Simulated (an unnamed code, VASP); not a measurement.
# Cu in VASP and in the unnamed code

INCAR

```
SYSTEM = Cu
PREC     = Accurate       ! precision mode
ENCUT    = 520            ! plane-wave cutoff, eV
EDIFF    = 1E-6           ! SCF threshold, eV
ISMEAR   = -1             ! smearing method
SIGMA    = 0.1            ! smearing width, eV
LREAL    = .False.        ! projectors in reciprocal space
LASPH    = .True.         ! aspherical terms in the spheres
NELM     = 100            ! most SCF steps
ALGO     = Normal         ! electronic algorithm
ISIF     = 2              ! what is computed and relaxed
LWAVE    = .False.        ! write WAVECAR
LCHARG   = .False.        ! write CHGCAR
GGA      = CA             ! functional
NBANDS   = 24             ! bands
```

KPOINTS

```
Automatic mesh
0
Gamma
  10 10 15
  0 0 0
```

File POSCAR:

```
Cu
1.0
    4.0510428766      0.0000000000      0.0000000000
   -2.0255214383      3.5083060430      0.0000000000
    0.0000000000      0.0000000000      2.4319876420
Cu
3
Direct
    1.0000000000      1.0000000000      0.0000000000
    0.3333333333      0.6666666667      0.5000000000
    0.6666666667      0.3333333333      0.5000000000
```

Input for the unnamed code:

```yaml
crystal:
  lattice:
    - [4.0510428766, 0.0, 0.0]
    - [-2.0255214383, 3.508306043, 0.0]
    - [0.0, 0.0, 2.431987642]
  atoms:
    - { symbol: Cu, position: [1.0, 1.0, 0.0] }
    - { symbol: Cu, position: [0.3333333333, 0.6666666667, 0.5] }
    - { symbol: Cu, position: [0.6666666667, 0.3333333333, 0.5] }
hamiltonian:
  xc: lda
  pseudopotentials:
    kind: paw
    paw:
      Cu: "pseudopotentials/Cu.paw"
basis:
  ecutwfc: 420
  fft_grid_basis: typed
kpoints:
  mp_grid: { grid: [10, 10, 15], shift: [0, 0, 0] }
magnetization:
  spin_polarized: false
scf:
  occupations: { method: fermi_dirac, width: 0.1 }
  lower_state_search: "off"
output:
  stress: true
```

Alike in both runs: task single point; functional LDA; k mesh 10 × 10 × 15; occupations fermi-dirac, width 0.1 eV; no spin polarisation.

```csv
,VASP,unnamed code
version,VASP 6.6.1,unnamed code
potentials or method,"VASP PAW LDA potentials, release 64 (Cu), cutoff 520 eV","plane waves (420 eV) with PAW, scalar-relativistic"
valence electrons in the cell,33,57
```

|  | VASP | unnamed code | unnamed code less VASP |
| --- | --- | --- | --- |
| pressure (GPa) | -5.3 | -6.4 | -1.10 |
| traceless stress, the component that is largest in VASP (GPa) | 0.03 | 0.09 | +0.059 |

LDA's correlation is that of Perdew and Zunger in VASP and of Perdew and Wang (1992) in the unnamed code. VASP's potentials hold 33 valence electrons a cell and the unnamed code's 57, so a difference there can come from the potentials and not from the codes.

Run times:

- unnamed code: 2.6 s of wall time on 2 threads of an Arm Neoverse V2.

Each run was timed once on a shared host, so it is rough. A run may also have computed things that aren't shown. The unnamed code was a development build. These times show the scale of the cost.
